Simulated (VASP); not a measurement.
A run of VASP 6.6.1 is set up as follows.

The input POSCAR:

```
Ta
1.0
    3.0484495144      0.0000000000      0.0000000000
   -1.5242247572      2.6400347216      0.0000000000
    0.0000000000      0.0000000000      9.8318513652
Ta
4
Direct
    0.0000000000      0.0000000000      0.0000000000
    0.0000000000      0.0000000000      0.5000000000
    0.3333333333      0.6666666667      0.7500000000
    0.6666666667      0.3333333333      0.2500000000
```

Contents of INCAR.step1:

```
SYSTEM = Ta
  ALGO = Normal
  EDIFF = 1E-4
  ENCUT = 520
  GGA = PE
  ISMEAR = 0
  LASPH = .TRUE.
  LCHARG = .FALSE.
  LREAL = .FALSE.
  LWAVE = .TRUE.
  NBANDS = 30
  NELM = 80
  PREC = Accurate
  SIGMA = 0.1
```

File INCAR.step2:

```
SYSTEM = Ta
  ALGO = Normal
  EDIFF = 1E-6
  ENCUT = 520
  ISIF = 2
  ISMEAR = 0
  ISTART = 1
  LASPH = .TRUE.
  LCHARG = .FALSE.
  LMIXTAU = .TRUE.
  LREAL = .FALSE.
  LWAVE = .FALSE.
  METAGGA = R2SCAN
  NBANDS = 30
  NELM = 80
  PREC = Accurate
  SIGMA = 0.1
```

Contents of KPOINTS:

```
k-points
0
G
  6 6 2
  0 0 0
```

Potentials or basis: VASP PAW PBE potentials, release 64 (Ta_pv).

Command:

```sh
$ cat potpaw_PBE.64/Ta_pv/POTCAR > POTCAR
$ cp INCAR.step1 INCAR
$ mpirun -np 1 vasp_std > vasp.out
$ cp INCAR.step2 INCAR
$ mpirun -np 1 vasp_std > vasp.out
```

Question: What does it give for the pressure?

Answer: -10.6 GPa.

Question: Predict the band gap on the k mesh.

Answer: Zero (bands 22 and 23 overlap by 1.17 eV).

Stress tensor (GPa, compression positive):
```
-11.94   0.00   0.00
  0.00 -11.94   0.00
  0.00   0.00  -7.96
```

Caveat: the k points lie up to 0.40 Å⁻¹ apart, too coarse for converged energies and pressures of a metal; the PAW data sets were made with another functional, which shifts forces and pressure a little; spin-orbit coupling is left out, which moves the levels of the heavy elements.

Run time: the r2SCAN single point behind this (4 atoms in its input) took 3 min of wall time on one MPI rank of virtual AMD Turin. The host was shared with other jobs, which can slow a run.
